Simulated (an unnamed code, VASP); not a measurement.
GaAs2 in VASP and in the unnamed code

```
Ga As
1.0
    -3.77000    3.77000    2.21500
     3.77000   -3.77000    2.21500
     3.77000    3.77000   -2.21500
Ga As
2 4
Direct
  0.00000 0.00000 0.00000
  0.75000 0.25000 0.50000
  0.37500 0.56500 0.69000
  0.31500 0.12500 0.69000
  0.87500 0.68500 0.31000
  0.43500 0.62500 0.31000
```

Alike in both runs: task relaxation of cell and atoms; functional PBE; k mesh 4 × 4 × 4; occupations gaussian, width 0.2 eV; no spin polarisation.

```csv
,VASP,unnamed code
version,VASP 6.6.1,unnamed code
potentials or method,"VASP PAW PBE potentials, release 64 (Ga_d, As)","scalar-relativistic, plane waves, PAW"
plane-wave cutoff (eV),600,420
valence electrons in the cell,46,86
```

VASP gave:

* gap on the k mesh at the Fermi level, each at its own relaxed structure (eV): none
* relaxed volume (Å³/atom): 25.14
* relaxed length of the cell vector where the two differ most in proportion (Å): 6.103

Problem. What did the unnamed code give for the same quantities?

Solution. gap on the k mesh at the Fermi level, each at its own relaxed structure (eV): none; relaxed volume (Å³/atom): 24.81; relaxed length of the cell vector where the two differ most in proportion (Å): 6.057.

A gap of «none» marks a metal or a gap that the smearing closes. VASP's potentials hold 46 valence electrons a cell and the unnamed code's 86, so a difference there can come from the potentials and not from the codes.

The k mesh is coarse, so the values compare programs but aren't converged. Noted on VASP's run: the volume moved by over 15 %.

How long it took:

|  | VASP | unnamed code |
| --- | --- | --- |
| wall time | not given | 33 s |
| run on | 1 core | 1 thread |
| processor | Intel Xeon Platinum 8375C (Ice Lake) | Intel Xeon Platinum 8488C (Sapphire Rapids) |
| launch command | `mpirun -np 1 vasp_std > vasp.out` | `dft run input.yaml --threads 1 --pin off --max-ram 2560MiB --backend cpu --events-out ev --progress --plain --runs-dir out` |

Each time is that of a single run on a host shared with other jobs, which can slow it. The unnamed code's time covers its whole relaxation, of 5 steps. The unnamed code was a development build.
